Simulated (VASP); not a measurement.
# Si3N4 (I-43d) in VASP: relaxation of the atoms with PBE

Aim: the relaxation of the atoms of Si3N4 with PBE.

Program: VASP 6.6.1. These are calculated values, not measurements. Logs are shortened: lines on timing, memory, paths and dates and some standing lists are left out, and cuts for length are marked.

### 1 The cell of the first run

The structure is cubic, space group I-43d (No. 220). The conventional cell has a = 6.700 Å, b = 6.700 Å, c = 6.700 Å, α = 90.00°, β = 90.00°, γ = 90.00°. Within 2.4 Å of Si (site symmetry -4) lie 4 N at 1.81 Å. N (site symmetry 3) has 3 Si at 1.81 Å within 2.4 Å.

### 2 Relaxation of the atoms, PBE (10.74 Å³/atom)

Contents of INCAR:

```
PREC = Accurate
ENCUT = 520
EDIFF = 1E-6
ISMEAR = 0
SIGMA = 0.02
LREAL = F
LASPH = T
NELM = 80
ALGO = Normal
ISIF = 2
LWAVE = F
LCHARG = F
GGA = PE
IBRION = 2
NSW = 50
EDIFFG = -0.01
```

Contents of KPOINTS:

```
Automatic mesh
0
Gamma
  6 6 6
```

Contents of POSCAR:

```
Si3N4
1.0
   -3.3499602187      3.3499602187      3.3499602187
    3.3499602187     -3.3499602187      3.3499602187
    3.3499602187      3.3499602187     -3.3499602187
Si N
6 8
Direct
    0.2500000000      0.1250000000      0.8750000000
    0.8750000000      0.2500000000      0.1250000000
    0.7500000000      0.3750000000      0.6250000000
    0.6250000000      0.7500000000      0.3750000000
    0.1250000000      0.8750000000      0.2500000000
    0.3750000000      0.6250000000      0.7500000000
    0.5665675918      0.5665675918      0.5665675918
    0.4334324082      0.5000000000      0.0000000000
    0.5000000000      0.0000000000      0.9334324082
    0.0000000000      0.4334324082      0.5000000000
    0.9334324082      0.5000000000      0.0000000000
    0.0665675918      0.0665675918      0.0665675918
    0.0000000000      0.9334324082      0.5000000000
    0.5000000000      0.0000000000      0.4334324082
```

Potentials or basis: VASP PAW PBE potentials, release 64 (Si, N).

On the command line:

```sh
$ cat potpaw_PBE.64/Si/POTCAR potpaw_PBE.64/N/POTCAR > POTCAR
$ mpirun -np 1 vasp_std > vasp.out
```

OUTCAR:

```text
PREC = Accurate
   ENCUT = 520
   EDIFF = 1E-6
   ISMEAR = 0
   LREAL = F
   LASPH = T
   NELM = 80
   ISIF = 2
   GGA = PE
   IBRION = 2
   NSW = 50
   EDIFFG = -0.01

 ion  position               nearest neighbor table
   1  0.250  0.125  0.875-   9 1.81  13 1.81  12 1.81   8 1.81   5 3.13   6 3.13   4 3.13   4 3.13
                             2 3.13   5 3.13   6 3.13   2 3.13
   2  0.875  0.250  0.125-  10 1.81  12 1.81  11 1.81   9 1.81   5 3.13   3 3.13   3 3.13   6 3.13
                             1 3.13   6 3.13   1 3.13   5 3.13
   3  0.750  0.375  0.625-   7 1.81  11 1.81  10 1.81  14 1.81   6 3.13   2 3.13   2 3.13   5 3.13
                             5 3.13   4 3.13   4 3.13   6 3.13
   4  0.625  0.750  0.375-   8 1.81  14 1.81   7 1.81  13 1.81   5 3.13   6 3.13   1 3.13   1 3.13
                             3 3.13   6 3.13   3 3.13   5 3.13
   5  0.125  0.875  0.250-  11 1.81  12 1.81  13 1.81  14 1.81   2 3.13   1 3.13   3 3.13   4 3.13
                             1 3.13   2 3.13   3 3.13   4 3.13
   6  0.375  0.625  0.750-   7 1.81   8 1.81   9 1.81  10 1.81   3 3.13   4 3.13   1 3.13   2 3.13
                             1 3.13   3 3.13   4 3.13   2 3.13
   7  0.567  0.567  0.567-   3 1.81   4 1.81   6 1.81
   8  0.433  0.500  0.000-   4 1.81   6 1.81   1 1.81
   9  0.500  0.000  0.933-   1 1.81   2 1.81   6 1.81
  10  0.000  0.433  0.500-   2 1.81   3 1.81   6 1.81
  11  0.933  0.500  0.000-   3 1.81   2 1.81   5 1.81
  12  0.067  0.067  0.067-   2 1.81   1 1.81   5 1.81
  13  0.000  0.933  0.500-   1 1.81   5 1.81   4 1.81
  14  0.500  0.000  0.433-   4 1.81   3 1.81   5 1.81

  LATTYP: Found a body centered cubic cell.
 ALAT       =     6.6999204374

  Lattice vectors:

 A1 = (  -3.3499602187,   3.3499602187,   3.3499602187)
 A2 = (   3.3499602187,  -3.3499602187,   3.3499602187)
 A3 = (   3.3499602187,   3.3499602187,  -3.3499602187)

Analysis of symmetry for initial positions (statically):
=====================================================================
 Subroutine PRICEL returns:
 Original cell was already a primitive cell.

 Routine SETGRP: Setting up the symmetry group for a
 body centered cubic supercell.

 Subroutine GETGRP returns: Found 24 space group operations
 (whereof  3 operations were pure point group operations)
 out of a pool of 48 trial point group operations.

The static configuration has the point symmetry C_3 .
 The point group associated with its full space group is T_d .

Analysis of symmetry for dynamics (positions and initial velocities):
=====================================================================
 Subroutine PRICEL returns:
 Original cell was already a primitive cell.

 Routine SETGRP: Setting up the symmetry group for a
 body centered cubic supercell.

 Subroutine GETGRP returns: Found 24 space group operations
 (whereof  3 operations were pure point group operations)
 out of a pool of 48 trial point group operations.

The dynamic configuration has the point symmetry C_3 .
 The point group associated with its full space group is T_d .

 Subroutine INISYM returns: Found 24 space group operations
 (whereof  3 operations are pure point group operations),
 and found     1 'primitive' translations

----------------------------------------------------------------------------------------

                                     Primitive cell

  volume of cell :     150.3761

  direct lattice vectors                    reciprocal lattice vectors
    -3.349960219  3.349960219  3.349960219     0.000000000  0.149255504  0.149255504
     3.349960219 -3.349960219  3.349960219     0.149255504  0.000000000  0.149255504
     3.349960219  3.349960219 -3.349960219     0.149255504  0.149255504  0.000000000

  length of vectors
     5.802301302  5.802301302  5.802301302     0.211079158  0.211079158  0.211079158

  position of ions in fractional coordinates (direct lattice)
     0.250000000  0.125000000  0.875000000
     0.875000000  0.250000000  0.125000000
     0.750000000  0.375000000  0.625000000
     0.625000000  0.750000000  0.375000000
     0.125000000  0.875000000  0.250000000
     0.375000000  0.625000000  0.750000000
     0.566567592  0.566567592  0.566567592
     0.433432408  0.500000000  0.000000000
     0.500000000  0.000000000  0.933432408
     0.000000000  0.433432408  0.500000000
     0.933432408  0.500000000  0.000000000
     0.066567592  0.066567592  0.066567592
     0.000000000  0.933432408  0.500000000
     0.500000000  0.000000000  0.433432408

  ion indices of the primitive-cell ions
   primitive index   ion index
                 1           1
                 2           2
                 3           3
                 4           4
                 5           5
                 6           6
                 7           7
                 8           8
                 9           9
                10          10
                11          11
                12          12
                13          13
                14          14

----------------------------------------------------------------------------------------

 KPOINTS: Automatic mesh

Automatic generation of k-mesh.
 Grid dimensions read from file:
 generate k-points for:    6    6    6

 Generating k-lattice:

  Cartesian coordinates                     Fractional coordinates (reciprocal lattice)
     0.000000000  0.024875917  0.024875917     0.166666667  0.000000000  0.000000000
     0.024875917  0.000000000  0.024875917     0.000000000  0.166666667  0.000000000
     0.024875917  0.024875917  0.000000000     0.000000000  0.000000000  0.166666667

  Length of vectors
     0.035179860  0.035179860  0.035179860

  Shift w.r.t. Gamma in fractional coordinates (k-lattice)
     0.000000000  0.000000000  0.000000000

 Subroutine IBZKPT returns following result:
 ===========================================

 Found     16 irreducible k-points:

 Following reciprocal coordinates:
            Coordinates               Weight
  0.000000  0.000000  0.000000      1.000000
  0.166667  0.000000  0.000000     12.000000
  0.333333  0.000000  0.000000     12.000000
  0.500000  0.000000  0.000000      6.000000
  0.166667  0.166667  0.000000     24.000000
  0.333333  0.166667  0.000000     48.000000
[... 8 lines left out ...]
  0.500000  0.500000  0.333333     12.000000
  0.500000  0.500000  0.500000      1.000000
   k-points           NKPTS =     16   k-points in BZ     NKDIM =     16   number of bands    NBANDS=     40
   number of dos      NEDOS =    301   number of ions     NIONS =     14
   total plane-waves  NPLWV = 110592
   dimension x,y,z NGX =    48 NGY =   48 NGZ =   48
   dimension x,y,z NGXF=    96 NGYF=   96 NGZF=   96
   ions per type =               6   8
   NGX,Y,Z   is equivalent  to a cutoff of  13.75, 13.75, 13.75 a.u.
   NGXF,Y,Z  is equivalent  to a cutoff of  27.51, 27.51, 27.51 a.u.
 SYSTEM =  unknown system
   PREC   = accura    normal or accurate (medium, high low for compatibility)
   ISTART =      0    job   : 0-new  1-cont  2-samecut
   ICHARG =      2    charge: 1-file 2-atom 10-const
   ISPIN  =      1    spin polarized calculation?
   LNONCOLLINEAR =      F non collinear calculations
   LSORBIT =      F    spin-orbit coupling
   LASPH  =      T    aspherical Exc in radial PAW
   ENCUT  =  520.0 eV  38.22 Ry    6.18 a.u.  10.79 10.79 10.79*2*pi/ulx,y,z
   NELM   =     80;   NELMIN=  2; NELMDL= -5     # of ELM steps
   EDIFF  = 0.1E-05   stopping-criterion for ELM
   LREAL  =      F    real-space projection
   EDIFFG = -.1E-01   stopping-criterion for IOM
   NSW    =     50    number of steps for IOM
   IBRION =      2    ionic relax: 0-MD 1-quasi-New 2-CG
   NFREE  =      1    steps in history (QN), initial steepest desc. (CG)
   ISIF   =      2    stress and relaxation
   ISYM   =      2    0-nonsym 1-usesym 2-fastsym
   POTIM  = 0.5000    time-step for ionic-motion
   TEBEG  =    0.0;   TEEND  =   0.0 temperature during run
   PSTRESS=    0.0 pullay stress
   NELECT =      64.0000    total number of electrons
   NUPDOWN=      -1.0000    fix difference up-down
   EMIN   =  10.00;   EMAX   =-10.00  energy-range for DOS
   EFERMI =   0.00;   METHOD = LEGACY
   ISMEAR =     0;   SIGMA  =   0.02  broadening in eV -4-tet -1-fermi 0-gaus
   EFERMI_NEDOS =   21; number of points for ismear=-14 and -15
   IALGO  =     38    algorithm
   IMIX   =      4    mixing-type and parameters
     AMIX     =   0.40;   BMIX     =  1.00
     AMIX_MAG =   1.60;   BMIX_MAG =  1.00
  volume/ion in A,a.u.               =      10.74        72.48
  Fermi-wavevector in a.u.,A,eV,Ry     =   1.231427  2.327059 20.632029  1.516411
  Thomas-Fermi vector in A             =   2.366237
   LORBIT       =      0    0 simple, 1 ext, 2 COOP (PROOUT), +10 PAW based schemes
   GGA     = PE    functional components
   LHFCALC =     F    Hartree Fock is set to
   AEXX    =    0.0000 exact exchange contribution
   IVDW    =     0    specifies the selected vdW correction
   LEPSILON=     F    determine dielectric tensor
   LRPA    =     F    only Hartree local field effects (RPA)
 conjugate gradient relaxation of ions
 non-spin polarized calculation
 Gauss-broadening in eV      SIGMA  =   0.02
  energy-cutoff  :      520.00
  volume of cell :      150.38
 maximum number of plane-waves:      4124
 NGX is ok and might be reduce to    48

--------------------------------------- Ionic step        1  -------------------------------------------

 number of electron      63.9999998 magnetization

 Free energy of the ion-electron system (eV)
  ---------------------------------------------------
  ext. energy  EPLUGINS =         0.00000000
  ---------------------------------------------------
  free energy    TOTEN  =      -112.21591904 eV

  energy without entropy =     -112.21591904  energy(sigma->0) =     -112.21591904

------------------------ aborting loop because EDIFF is reached ----------------------------------------

  FORCE on cell =-STRESS in cart. coord.  units (eV):
  Direction    XX          YY          ZZ          XY          YZ          ZX
  --------------------------------------------------------------------------------------
  -------------------------------------------------------------------------------------
  Total      -19.1126756    -19.1126756    -19.1126756     -0.0000000     -0.0000000      0.0000000
  in kB     -203.6353305   -203.6353305   -203.6353305     -0.0000000     -0.0000000      0.0000000
  external PRESSURE =    -203.6353305 kB  Pullay stress =       0.0000000 kB
[... 129 lines left out ...]
  energy  without entropy=     -112.2189345747  energy(sigma->0) =     -112.21893457

--------------------------------------- Ionic step        4  -------------------------------------------

 number of electron      63.9999997 magnetization

 Free energy of the ion-electron system (eV)
  ---------------------------------------------------
  ext. energy  EPLUGINS =         0.00000000
  ---------------------------------------------------
  free energy    TOTEN  =      -112.21912375 eV

  energy without entropy =     -112.21912375  energy(sigma->0) =     -112.21912375

 E-fermi :   6.7116     XC(G=0): -10.9094

 val. band max:        6.5924806066   @ k =   0.3333   0.3333   0.0000
 cond. band min:      10.0158172994   @ k =   0.0000   0.0000   0.0000
 fundamental gap:      3.4233366929
 Fermi energy:         6.7116092055

 k-point     1 :       0.0000    0.0000    0.0000
  band No.  band energies     occupation
      1     -10.8302      2.00000
      2      -8.3185      2.00000
      3      -8.3185      2.00000
      4      -8.3185      2.00000
      5      -7.8150      2.00000
      6      -7.8150      2.00000
[... 718 lines left out ...]
  FREE ENERGIE OF THE ION-ELECTRON SYSTEM (eV)
  ---------------------------------------------------
  free  energy   TOTEN  =      -112.2191237514 eV

  energy  without entropy=     -112.2191237514  energy(sigma->0) =     -112.21912375

 reached required accuracy - stopping structural energy minimisation
```

Wall time 4.3 min (1 thread of Oxide Virtual Turin-like, shared host); peak memory 0.32 GiB.

What came out:

```yaml
Free_energy: -112.2191 eV
Energy_gained_by_relaxing: 0.2 meV/atom
Ionic_steps: 4
Pressure_after_relaxing: -20.2 GPa
Band_gap_on_the_k_mesh: 3.42 eV (least direct gap 3.50 eV)
```

The path:
```
step  energy change (eV)  largest force (eV/Å)  pressure (GPa)
   1              0.0000                0.0683          -20.36
   2             -0.0016                0.0482          -20.32
   3             -0.0030                0.0151          -20.24
   4             -0.0032                0.0015          -20.20
```

Final structure:
```
Si N
1.0
    -3.34996    3.34996    3.34996
     3.34996   -3.34996    3.34996
     3.34996    3.34996   -3.34996
Si N
6 8
Direct
  0.25000 0.12500 0.87500
  0.87500 0.25000 0.12500
  0.75000 0.37500 0.62500
  0.62500 0.75000 0.37500
  0.12500 0.87500 0.25000
  0.37500 0.62500 0.75000
  0.56851 0.56851 0.56851
  0.43149 0.50000 0.00000
  0.50000 0.00000 0.93149
  0.00000 0.43149 0.50000
  0.93149 0.50000 0.00000
  0.06851 0.06851 0.06851
  0.00000 0.93149 0.50000
  0.50000 0.00000 0.43149
```

A k mesh can miss the band edges.
